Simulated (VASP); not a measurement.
Set up this calculation in VASP 6.6.1, as the native input.

| Property | Result |
| --- | --- |
| Task | single point |
| Functional | LDA |
| Potentials or basis | VASP PAW LDA potentials, release 64 (Ge_d, Pt) |
| Cutoff | 520 eV |
| k mesh | 6 × 10 × 6 |
| Occupations | gaussian, width 0.1 eV |
| Spin | no spin polarisation |
| Dipole correction | no |
| Further INCAR settings | ALGO = Normal; EDIFF = 1e-07; NBANDS = 58 |

The structure of GePt lies in POSCAR:

```
GePt
1.0
    5.7048931534      0.0000000000      0.0000000000
    0.0000000000      3.6758715291      0.0000000000
    0.0000000000      0.0000000000      6.0467747337
Ge Pt
4 4
Direct
    0.8145955697      0.7500000000      0.5881163070
    0.1854044303      0.2500000000      0.4118836930
    0.3145955697      0.7500000000      0.9118836930
    0.6854044303      0.2500000000      0.0881163070
   -0.0009580274      0.7500000000      0.1914134314
    1.0009580274      0.2500000000      0.8085865686
    0.4990419726      0.7500000000      0.3085865686
    0.5009580274      0.2500000000      0.6914134314
```

The input as run:

INCAR

```
SYSTEM = GePt
  PREC = Accurate
  ENCUT = 520
  EDIFF = 1E-7
  ISMEAR = 0
  SIGMA = 0.1
  LREAL = .False.
  LASPH = .True.
  NELM = 60
  ALGO = Normal
  ISIF = 2
  LWAVE = .False.
  LCHARG = .False.
  GGA = CA
  NBANDS = 58
  KPAR = 4
```

KPOINTS

```
Automatic mesh
0
Gamma
  6 10 6
  0 0 0
```

Potentials or basis: VASP PAW LDA potentials, release 64 (Ge_d, Pt).

Launch:

```sh
$ cat potpaw_LDA.64/Ge_d/POTCAR potpaw_LDA.64/Pt/POTCAR > POTCAR
$ mpirun -np 4 vasp_std > vasp.out
```

Results of the run:

| Item | Value |
| --- | --- |
| Pressure | 0.7 GPa |
| Largest force | 0.024 eV/Å |
| Band gap on the k mesh | zero (bands 48 and 49 overlap by 1.37 eV) |

Caveat: spin-orbit coupling is left out, which moves the levels of the heavy elements.

Wall time 3.4 min on 4 MPI ranks on AMD EPYC 7R13 Processor (Zen 3), on a shared host, peak memory 0.54 GiB a rank.
